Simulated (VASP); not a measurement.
A run of VASP 6.6.1 is set up as follows.

Contents of INCAR:

```
SYSTEM = Zn12S11F
PREC     = Accurate       ! precision mode
ENCUT    = 520            ! plane-wave cutoff, eV
EDIFF    = 1E-8           ! SCF threshold, eV
ISMEAR   = -1             ! smearing method
SIGMA    = 0.01           ! smearing width, eV
LREAL    = Auto         
LASPH    = .True.         ! aspherical terms in the spheres
NELM     = 60             ! most SCF steps
ALGO     = Normal         ! electronic algorithm
ISIF     = 2              ! what is computed and relaxed
LWAVE    = .False.        ! write WAVECAR
LCHARG   = .False.        ! write CHGCAR
GGA      = PE             ! functional
LEFG     = .True.       
NELECT   = 216.0        
NBANDS   = 126            ! bands
```

File KPOINTS:

```
Automatic mesh
0
Gamma
  3 3 2
  0 0 0
```

POSCAR

```
Zn12S11F
1.0
    5.7340500000      3.3105553110      0.0000000000
   -5.7340500000      3.3105553110      0.0000000000
    0.0000000000      0.0000000000     12.5200000000
Zn S F
12 11 1
Direct
    0.0000000000      0.0000000000      0.0000000000
    0.3333333333      0.6666666667      0.0000000000
    0.6666666667      0.3333333333      0.0000000000
    0.0000000000      0.0000000000      0.5000000000
    0.3333333333      0.6666666667      0.5000000000
    0.6666666667      0.3333333333      0.5000000000
    0.3333333333      0.3333333334      0.2500000000
    0.6666666667      0.0000000000      0.2500000000
    0.0000000000      0.6666666667      0.2500000000
    0.3333333333      1.0000000000      0.7500000000
    0.6666666667      0.6666666666      0.7500000000
    0.0000000000      0.3333333333      0.7500000000
    0.0000000000      0.0000000000      0.1875000000
    0.3333333333      0.6666666667      0.1875000000
    0.6666666667      0.3333333333      0.1875000000
    0.0000000000      0.0000000000      0.6875000000
    0.3333333333      0.6666666667      0.6875000000
    0.6666666667      0.3333333333      0.6875000000
    0.6666666667      0.0000000000      0.4375000000
    0.0000000000      0.6666666667      0.4375000000
    0.3333333333      1.0000000000      0.9375000000
    0.6666666667      0.6666666666      0.9375000000
    0.0000000000      0.3333333333      0.9375000000
    0.3333333333      0.3333333334      0.4375000000
```

Potentials or basis: VASP PAW PBE potentials, release 64 (Zn, S, F).

Launch:

```console
$ cat potpaw_PBE.64/Zn/POTCAR potpaw_PBE.64/S/POTCAR potpaw_PBE.64/F/POTCAR > POTCAR
$ mpirun -np 1 vasp_std > vasp.out
```

Question: Predict the largest force.

Answer: 0.540 eV/Å.

Forces in eV/Å, atoms in the order of the input:
```
Zn   0.000  0.023 -0.207
Zn   0.020 -0.012 -0.207
Zn  -0.020 -0.012 -0.207
Zn   0.000 -0.136  0.445
Zn  -0.118  0.068  0.445
Zn   0.118  0.068  0.445
Zn   0.000  0.000 -0.512
Zn   0.000  0.000 -0.282
Zn   0.000  0.000 -0.282
Zn  -0.045  0.026  0.171
Zn   0.000 -0.052  0.171
Zn   0.045  0.026  0.171
S    0.000  0.129  0.482
S    0.112 -0.065  0.482
S   -0.112 -0.065  0.482
S    0.000  0.276 -0.465
S    0.239 -0.138 -0.465
S   -0.239 -0.138 -0.465
S    0.000  0.000 -0.154
S    0.000  0.000 -0.154
S    0.031 -0.018  0.012
S    0.000  0.036  0.012
S   -0.031 -0.018  0.012
F    0.000  0.000  0.065
```

Caveat: the cell carries a net charge on a neutralising background, which shifts energy and pressure; without QUAD_EFG the Cq values of the log hold for a quadrupole moment of 1 mb, not for the nuclei.

The VASP run behind this (24 atoms in its input) took 30 min (wall time) on one MPI rank of Intel Xeon 8481C. The host was shared with other jobs, which can slow a run.
